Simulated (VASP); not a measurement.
# TiSe: single point with PBE+U

TiSe:

```
CELL_PARAMETERS angstrom
0.00000 3.10300 3.10300
3.10300 0.00000 3.10300
3.10300 3.10300 0.00000
ATOMIC_POSITIONS crystal
Ti 0.00000 0.00000 0.00000
Se 0.25000 0.25000 0.25000
```

* Program: VASP 6.6.1
* Task: single point
* Functional: PBE
* Potentials or basis: VASP PAW PBE potentials, release 64 (Ti_sv, Se)
* Cutoff: 500 eV
* k mesh: 5 × 5 × 5
* Occupations: gaussian, width 0.05 eV
* Spin: collinear spin
* Starting moments: [2.0, 0.0] μB
* Hubbard terms: Ti d U = 2.0 eV
* Dipole correction: no
* Further INCAR settings: ALGO = Normal; EDIFF = 1e-06; NBANDS = 20

| Property | Result |
| --- | --- |
| Pressure | -2.1 GPa |
| Band gap on the k mesh | 0.42 eV (least direct gap 0.46 eV) |
| Net moment | 2.00 μB per cell |
| Site moments | Ti +1.67; Se -0.05 μB |
| Valence electrons inside the program's atomic spheres | Ti 10.14; Se 3.91 |

Levels at points of the mesh, in eV from the valence-band top:
Spin up:
| k point | band 6 | band 7 | band 8 | band 9 | band 10 | band 11 | band 12 | band 13 | band 14 | band 15 |
| --- | --- | --- | --- | --- | --- | --- | --- | --- | --- | --- |
| (0.00, 0.00, 0.00) | -2.78 | -2.78 | -2.78 | -0.40 | -0.40 | 0.71 | 3.58 | 3.58 | 3.58 | 6.03 |
Spin down:
```
           k point  band 5  band 6  band 7  band 8  band 9  band 10  band 11  band 12
(0.00, 0.00, 0.00)  -13.13   -2.61   -2.61   -2.61    1.19     2.93     2.93     4.33
```

Eigenvalues of the final occupation matrices:
```csv
site,spin,trace,eigenvalues
site 1 d,1,1.82,0.09 0.09 0.09 0.78 0.78
site 1 d,2,0.17,0.01 0.01 0.05 0.05 0.05
```

It took 21 s on 1 thread of Intel Xeon 8481C, with other jobs on the host, peak memory 0.2 GiB.

Caveat: an odd mesh through Γ misses points on the zone boundary, where band edges can lie.
